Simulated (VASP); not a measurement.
# RaTe (P6_3/mmc) in VASP: single point with PBEsol

Aim: the single point of RaTe with PBEsol.

Program: VASP 6.6.1. These are calculated values, not measurements. Logs are shortened: lines on timing, memory, paths and dates and some standing lists are left out, and cuts for length are marked.

## 1. The cell of the first run

The structure is hexagonal, space group P6_3/mmc (No. 194). The conventional cell has a = 5.945 Å, b = 5.945 Å, c = 15.815 Å, α = 90.00°, β = 90.00°, γ = 120.00°. Within 4.5 Å of Ra (site symmetry -6m2) lie 3 Te at 3.43 Å. Te (site symmetry -6m2) has 3 Ra at 3.43 Å within 4.5 Å.

## 2. Single point, PBEsol

Contents of INCAR:

```
SYSTEM = RaTe
PREC = Accurate ; ENCUT = 520
EDIFF = 1E-6 ; ISMEAR = 0
SIGMA = 0.05 ; LREAL = .False.
LASPH = .True. ; NELM = 100
ALGO = Normal ; ISIF = 2
LWAVE = .False. ; LCHARG = .False.
GGA = PS ; NBANDS = 24
```

Contents of KPOINTS:

```
Automatic mesh
0
Gamma
  4 4 2
  0 0 0
```

Contents of POSCAR:

```
RaTe
1.0
    5.9447983928      0.0000000000      0.0000000000
   -2.9723991964      5.1483464285      0.0000000000
    0.0000000000      0.0000000000     15.8145563896
Ra Te
2 2
Direct
    0.3333333333      0.6666666667      0.2500000000
    0.6666666667      0.3333333333      0.7500000000
    0.3333333333      0.6666666667      0.7500000000
    0.6666666667      0.3333333333      0.2500000000
```

Potentials or basis: VASP PAW PBE potentials, release 64 (Ra_sv, Te).

The run is started by

```console
cat potpaw_PBE.64/Ra_sv/POTCAR potpaw_PBE.64/Te/POTCAR > POTCAR
mpirun -np 1 vasp_std > vasp.out
```

OUTCAR:

```text
SYSTEM = RaTe
   PREC = Accurate
   ENCUT = 520
   EDIFF = 1E-6
   ISMEAR = 0
   LREAL = .False.
   LASPH = .True.
   NELM = 100
   ISIF = 2
   GGA = PS

 ion  position               nearest neighbor table
   1  0.333  0.667  0.250-   4 3.43   4 3.43   4 3.43
   2  0.667  0.333  0.750-   3 3.43   3 3.43   3 3.43
   3  0.333  0.667  0.750-   2 3.43   2 3.43   2 3.43
   4  0.667  0.333  0.250-   1 3.43   1 3.43   1 3.43

  LATTYP: Found a hexagonal cell.
 ALAT       =     5.9447983928
 C/A-ratio  =     2.6602342661

  Lattice vectors:

 A1 = (   5.9447983928,   0.0000000000,   0.0000000000)
 A2 = (  -2.9723991964,   5.1483464285,   0.0000000000)
 A3 = (   0.0000000000,   0.0000000000,  15.8145563896)

Analysis of symmetry for initial positions (statically):
=====================================================================
 Subroutine PRICEL returns:
 Original cell was already a primitive cell.

 Routine SETGRP: Setting up the symmetry group for a
 hexagonal supercell.

 Subroutine GETGRP returns: Found 24 space group operations
 (whereof 12 operations were pure point group operations)
 out of a pool of 24 trial point group operations.

The static configuration has the point symmetry D_3d.
 The point group associated with its full space group is D_6h.

Analysis of symmetry for dynamics (positions and initial velocities):
=====================================================================
 Subroutine PRICEL returns:
 Original cell was already a primitive cell.

 Routine SETGRP: Setting up the symmetry group for a
 hexagonal supercell.

 Subroutine GETGRP returns: Found 24 space group operations
 (whereof 12 operations were pure point group operations)
 out of a pool of 24 trial point group operations.

The dynamic configuration has the point symmetry D_3d.
 The point group associated with its full space group is D_6h.

 Subroutine INISYM returns: Found 24 space group operations
 (whereof 12 operations are pure point group operations),
 and found     1 'primitive' translations

----------------------------------------------------------------------------------------

                                     Primitive cell

  volume of cell :     484.0184

  direct lattice vectors                    reciprocal lattice vectors
     5.944798393  0.000000000  0.000000000     0.168214283  0.097118562  0.000000000
    -2.972399196  5.148346429  0.000000000     0.000000000  0.194237123  0.000000000
     0.000000000  0.000000000 15.814556390     0.000000000  0.000000000  0.063232883

  length of vectors
     5.944798393  5.944798393 15.814556390     0.194237123  0.194237123  0.063232883

  position of ions in fractional coordinates (direct lattice)
     0.333333333  0.666666667  0.250000000
     0.666666667  0.333333333  0.750000000
     0.333333333  0.666666667  0.750000000
     0.666666667  0.333333333  0.250000000

  ion indices of the primitive-cell ions
   primitive index   ion index
                 1           1
                 2           2
                 3           3
                 4           4

----------------------------------------------------------------------------------------

 KPOINTS: Automatic mesh

Automatic generation of k-mesh.
 Grid dimensions read from file:
 generate k-points for:    4    4    2

 Generating k-lattice:

  Cartesian coordinates                     Fractional coordinates (reciprocal lattice)
     0.042053571  0.024279640  0.000000000     0.250000000  0.000000000  0.000000000
     0.000000000  0.048559281  0.000000000     0.000000000  0.250000000  0.000000000
     0.000000000  0.000000000  0.031616442     0.000000000  0.000000000  0.500000000

  Length of vectors
     0.048559281  0.048559281  0.031616442

  Shift w.r.t. Gamma in fractional coordinates (k-lattice)
     0.000000000  0.000000000  0.000000000

 Subroutine IBZKPT returns following result:
 ===========================================

 Found      8 irreducible k-points:

 Following reciprocal coordinates:
            Coordinates               Weight
  0.000000  0.000000  0.000000      1.000000
  0.250000  0.000000  0.000000      6.000000
  0.500000  0.000000  0.000000      3.000000
  0.250000  0.250000  0.000000      6.000000
  0.000000  0.000000  0.500000      1.000000
  0.250000  0.000000  0.500000      6.000000
  0.500000  0.000000  0.500000      3.000000
  0.250000  0.250000  0.500000      6.000000
   k-points           NKPTS =      8   k-points in BZ     NKDIM =      8   number of bands    NBANDS=     24
   number of dos      NEDOS =    301   number of ions     NIONS =      4
   total plane-waves  NPLWV = 276480
   dimension x,y,z NGX =    48 NGY =   48 NGZ =  120
   dimension x,y,z NGXF=    96 NGYF=   96 NGZF=  240
   ions per type =               2   2
   NGX,Y,Z   is equivalent  to a cutoff of  13.42, 13.42, 12.61 a.u.
   NGXF,Y,Z  is equivalent  to a cutoff of  26.85, 26.85, 25.23 a.u.
 SYSTEM =  RaTe
   PREC   = accura    normal or accurate (medium, high low for compatibility)
   ISTART =      0    job   : 0-new  1-cont  2-samecut
   ICHARG =      2    charge: 1-file 2-atom 10-const
   ISPIN  =      1    spin polarized calculation?
   LNONCOLLINEAR =      F non collinear calculations
   LSORBIT =      F    spin-orbit coupling
   LASPH  =      T    aspherical Exc in radial PAW
   ENCUT  =  520.0 eV  38.22 Ry    6.18 a.u.  11.05 11.05 29.40*2*pi/ulx,y,z
   NELM   =    100;   NELMIN=  2; NELMDL= -5     # of ELM steps
   EDIFF  = 0.1E-05   stopping-criterion for ELM
   LREAL  =      F    real-space projection
   EDIFFG = 0.1E-04   stopping-criterion for IOM
   NSW    =      0    number of steps for IOM
   IBRION =     -1    ionic relax: 0-MD 1-quasi-New 2-CG
   NFREE  =      0    steps in history (QN), initial steepest desc. (CG)
   ISIF   =      2    stress and relaxation
   ISYM   =      2    0-nonsym 1-usesym 2-fastsym
   POTIM  = 0.5000    time-step for ionic-motion
   TEBEG  =    0.0;   TEEND  =   0.0 temperature during run
   PSTRESS=    0.0 pullay stress
   NELECT =      32.0000    total number of electrons
   NUPDOWN=      -1.0000    fix difference up-down
   EMIN   =  10.00;   EMAX   =-10.00  energy-range for DOS
   EFERMI =   0.00;   METHOD = LEGACY
   ISMEAR =     0;   SIGMA  =   0.05  broadening in eV -4-tet -1-fermi 0-gaus
   EFERMI_NEDOS =   21; number of points for ismear=-14 and -15
   IALGO  =     38    algorithm
   IMIX   =      4    mixing-type and parameters
     AMIX     =   0.40;   BMIX     =  1.00
     AMIX_MAG =   1.60;   BMIX_MAG =  1.00
  volume/ion in A,a.u.               =     121.00       816.58
  Fermi-wavevector in a.u.,A,eV,Ry     =   0.661969  1.250940  5.962110  0.438203
  Thomas-Fermi vector in A             =   1.734893
   LORBIT       =      0    0 simple, 1 ext, 2 COOP (PROOUT), +10 PAW based schemes
   GGA     = PS    functional components
   LHFCALC =     F    Hartree Fock is set to
   AEXX    =    0.0000 exact exchange contribution
   IVDW    =     0    specifies the selected vdW correction
   LEPSILON=     F    determine dielectric tensor
   LRPA    =     F    only Hartree local field effects (RPA)
 non-spin polarized calculation
 Gauss-broadening in eV      SIGMA  =   0.05
  energy-cutoff  :      520.00
  volume of cell :      484.02
 maximum number of plane-waves:     13062
 NGX is ok and might be reduce to    48
   NGX = 23   NGY = 23   NGZ = 59

 number of electron      31.9999997 magnetization

 Free energy of the ion-electron system (eV)
  ---------------------------------------------------
  ext. energy  EPLUGINS =         0.00000000
  ---------------------------------------------------
  free energy    TOTEN  =       -14.00235484 eV

  energy without entropy =      -14.00235484  energy(sigma->0) =      -14.00235484

 E-fermi :  -1.2649     XC(G=0):  -4.3712

 val. band max:       -1.5721836956   @ k =   0.0000   0.0000   0.0000
 cond. band min:       0.3713648495   @ k =   0.0000   0.0000   0.0000
 fundamental gap:      1.9435485451
 Fermi energy:        -1.2649114840

 k-point     1 :       0.0000    0.0000    0.0000
  band No.  band energies     occupation
      1     -31.1831      2.00000
      2     -31.1831      2.00000
      3     -13.0357      2.00000
      4     -13.0356      2.00000
      5     -12.8152      2.00000
      6     -12.8152      2.00000
[... 16 lines left out ...]
     23       2.5965      0.00000
     24       2.6356      0.00000

 k-point     2 :       0.2500    0.0000    0.0000
  band No.  band energies     occupation
      1     -31.1827      2.00000
      2     -31.1827      2.00000
      3     -13.0330      2.00000
      4     -13.0329      2.00000
      5     -12.9285      2.00000
      6     -12.9285      2.00000
[... 16 lines left out ...]
     23       2.7240      0.00000
     24       2.7719      0.00000

 k-point     3 :       0.5000    0.0000    0.0000
  band No.  band energies     occupation
      1     -31.1824      2.00000
      2     -31.1824      2.00000
      3     -13.0302      2.00000
      4     -13.0302      2.00000
      5     -13.0289      2.00000
      6     -13.0289      2.00000
[... 16 lines left out ...]
     23       2.3210      0.00000
     24       2.4356      0.00000

 k-point     4 :       0.2500    0.2500    0.0000
  band No.  band energies     occupation
      1     -31.1824      2.00000
      2     -31.1824      2.00000
      3     -13.0302      2.00000
      4     -13.0302      2.00000
      5     -13.0189      2.00000
      6     -13.0189      2.00000
[... 16 lines left out ...]
     23       2.9273      0.00000
     24       3.0303      0.00000

 k-point     5 :       0.0000    0.0000    0.5000
  band No.  band energies     occupation
      1     -31.1831      2.00000
      2     -31.1831      2.00000
      3     -13.0357      2.00000
      4     -13.0357      2.00000
      5     -12.8152      2.00000
      6     -12.8152      2.00000
[... 16 lines left out ...]
     23       2.6157      0.00000
     24       2.6157      0.00000

 k-point     6 :       0.2500    0.0000    0.5000
  band No.  band energies     occupation
      1     -31.1827      2.00000
      2     -31.1827      2.00000
      3     -13.0329      2.00000
      4     -13.0329      2.00000
      5     -12.9285      2.00000
      6     -12.9285      2.00000
[... 16 lines left out ...]
     23       2.7551      0.00000
     24       2.7551      0.00000

 k-point     7 :       0.5000    0.0000    0.5000
  band No.  band energies     occupation
      1     -31.1824      2.00000
      2     -31.1824      2.00000
      3     -13.0302      2.00000
      4     -13.0302      2.00000
      5     -13.0289      2.00000
      6     -13.0289      2.00000
[... 16 lines left out ...]
     23       2.2783      0.00000
     24       2.2783      0.00000

 k-point     8 :       0.2500    0.2500    0.5000
  band No.  band energies     occupation
      1     -31.1824      2.00000
      2     -31.1824      2.00000
      3     -13.0302      2.00000
      4     -13.0302      2.00000
      5     -13.0189      2.00000
      6     -13.0189      2.00000
[... 16 lines left out ...]
     23       2.9561      0.00000
     24       2.9561      0.00000

------------------------ aborting loop because EDIFF is reached ----------------------------------------

  FORCE on cell =-STRESS in cart. coord.  units (eV):
  Direction    XX          YY          ZZ          XY          YZ          ZX
  --------------------------------------------------------------------------------------
  -------------------------------------------------------------------------------------
  Total       -2.8988548     -2.8988548     -0.1861006      0.0000000     -0.0000000     -0.0000000
  in kB       -9.5956664     -9.5956664     -0.6160222      0.0000000     -0.0000000     -0.0000000
  external PRESSURE =      -6.6024517 kB  Pullay stress =       0.0000000 kB

 VOLUME and BASIS-vectors are now :
 -----------------------------------------------------------------------------
  energy-cutoff  :      520.00
  volume of cell :      484.02
      direct lattice vectors                 reciprocal lattice vectors
     5.944798393  0.000000000  0.000000000     0.168214283  0.097118562  0.000000000
    -2.972399196  5.148346429  0.000000000     0.000000000  0.194237123  0.000000000
     0.000000000  0.000000000 15.814556390     0.000000000  0.000000000  0.063232883

 POSITION                                       TOTAL-FORCE (eV/Angst)
 -----------------------------------------------------------------------------------
     -0.00000      3.43223      3.95364         0.000000      0.000000      0.000000
      2.97240      1.71612     11.86092        -0.000000     -0.000000      0.000000
     -0.00000      3.43223     11.86092        -0.000000      0.000000      0.000000
      2.97240      1.71612      3.95364         0.000000     -0.000000      0.000000
 -----------------------------------------------------------------------------------
    total drift:                               -0.000000      0.000000     -0.000000

  FREE ENERGIE OF THE ION-ELECTRON SYSTEM (eV)
  ---------------------------------------------------
  free  energy   TOTEN  =       -14.0023548399 eV

  energy  without entropy=      -14.0023548399  energy(sigma->0) =      -14.00235484
```

Wall time 2.7 min (1 thread of Intel Xeon Platinum 8488C (Sapphire Rapids), shared host); peak memory 0.58 GiB.

What came out:

```yaml
Free_energy: -14.0024 eV
Pressure: -0.7 GPa
Band_gap_on_the_k_mesh: 1.94 eV
```

Stress tensor (GPa, compression positive):
```
-0.96  0.00  0.00
 0.00 -0.96  0.00
 0.00  0.00 -0.06
```

Caveat: the PAW data sets were made with another functional, which shifts forces and pressure a little; spin-orbit coupling is left out, which moves the levels of the heavy elements. A k mesh can miss the band edges.
